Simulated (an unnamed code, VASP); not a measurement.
# NaI in VASP and in the unnamed code

The input INCAR:

```
SYSTEM = NaI
PREC = Accurate ; ENCUT = 520
EDIFF = 1E-6 ; ISMEAR = -1
SIGMA = 0.02 ; LREAL = .FALSE.
LASPH = .TRUE. ; NELM = 100
ALGO = Normal ; ISIF = 2
LWAVE = .FALSE. ; LCHARG = .FALSE.
GGA = PE ; NBANDS = 22
```

File KPOINTS:

```
Automatic mesh
0
G
  6 6 4
  0 0 0
```

Contents of POSCAR:

```
NaI
1.0
    5.4164419447      0.0000000000      0.0000000000
   -2.7082209723      4.6907763222      0.0000000000
    0.0000000000      0.0000000000      6.4622147437
Na I
2 2
Direct
    0.3333333333      0.6666666667      0.2500000000
    0.6666666667      0.3333333333      0.7500000000
    0.6666666667      0.3333333333      0.2500000000
    0.3333333333      0.6666666667      0.7500000000
```

Input for the unnamed code:

```yaml
crystal:
  lattice:
    - [5.4164419447, 0.0, 0.0]
    - [-2.7082209723, 4.6907763222, 0.0]
    - [0.0, 0.0, 6.4622147437]
  atoms:
    - { symbol: Na, position: [0.3333333333, 0.6666666667, 0.25] }
    - { symbol: Na, position: [0.6666666667, 0.3333333333, 0.75] }
    - { symbol: I, position: [0.6666666667, 0.3333333333, 0.25] }
    - { symbol: I, position: [0.3333333333, 0.6666666667, 0.75] }
kpoints:
  mp_grid: { grid: [6, 6, 4] }
  band_path:
    path:
      - [[0.0, 0.0, 0.0], [0.5, 0.0, 0.0], [0.333333333333, 0.333333333333, 0.0], [0.0, 0.0, 0.0], [0.0, 0.0, 0.5], [0.5, 0.0, 0.5], [0.333333333333, 0.333333333333, 0.5], [0.0, 0.0, 0.5]]
      - [[0.5, 0.0, 0.5], [0.5, 0.0, 0.0]]
      - [[0.333333333333, 0.333333333333, 0.5], [0.333333333333, 0.333333333333, 0.0]]
    npoints: 10
hamiltonian:
  xc: pbe
scf:
  occupations: { method: fermi_dirac, width: 0.02 }
  n_extra_bands: 5
output:
  forces: true
  stress: true
  eigenvalues: true
```

Alike in both runs: task single point; functional PBE; k mesh 6 × 6 × 4; occupations fermi-dirac, width 0.02 eV; no spin polarisation.

|  | VASP | unnamed code |
| --- | --- | --- |
| version | VASP 6.6.1 | unnamed code |
| potentials or method | VASP PAW PBE potentials, release 64 (Na_pv, I) | plane waves, PAW |
| plane-wave cutoff (eV) | 520 | 420 |
| valence electrons in the cell | 28 | 52 |

```csv
,VASP,unnamed code,unnamed code less VASP
gap on the k mesh at the Fermi level (eV),3.56,3.56,+0.004
pressure (GPa),0.4,0.4,-0.01
```

VASP's potentials hold 28 valence electrons a cell and the unnamed code's 52, so a difference there can come from the potentials and not from the codes.

Neither program's run includes spin-orbit coupling.
